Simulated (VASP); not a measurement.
Wanted: the native input for a VASP 6.6.1 run.

```
Task                   : single point
Functional             : PBE
Potentials or basis    : VASP PAW PBE potentials, release 64 (Al, Zn)
Cutoff                 : 400 eV
k mesh                 : 4 × 4 × 1
Occupations            : gaussian, width 0.1 eV
Spin                   : no spin polarisation
Dipole correction      : yes
Further INCAR settings : ALGO = Normal; EDIFF = 1e-06; NBANDS = 14; NELMDL = -8
```

The structure of AlZn lies in POSCAR:

```
AlZn
1.0
    2.7618223900     -2.7618223900      0.0000000000
    2.7618223900      2.7618223900      0.0000000000
    0.0000000000      0.0000000000     14.0000000000
Al Zn
1 1
Direct
    0.0000000000      0.5000000000      0.5000000000
    0.5000000000      0.0000000000      0.5000000000
```

These files were run (other wordings do the same):

INCAR

```
PREC = Accurate
ENCUT = 400
EDIFF = 1E-6
ISMEAR = 0
SIGMA = 0.1
LREAL = False
LASPH = True
NELM = 120
ALGO = Normal
ISIF = 2
LWAVE = False
LCHARG = False
LDIPOL = True
IDIPOL = 3
DIPOL = 0.5 0.5 0.500
GGA = PE
NBANDS = 14
GGA_COMPAT = False
NELMDL = -8
```

KPOINTS

```
regular mesh
0
Gamma
  4 4 1
```

Potentials or basis: VASP PAW PBE potentials, release 64 (Al, Zn).

Run with:

```console
$ cat potpaw_PBE.64/Al/POTCAR potpaw_PBE.64/Zn/POTCAR > POTCAR
$ mpirun -np 1 vasp_std > vasp.out
```

Run time: 38 s on 1 thread of Intel Xeon 8259CL (shared host), peak memory 0.24 GiB.
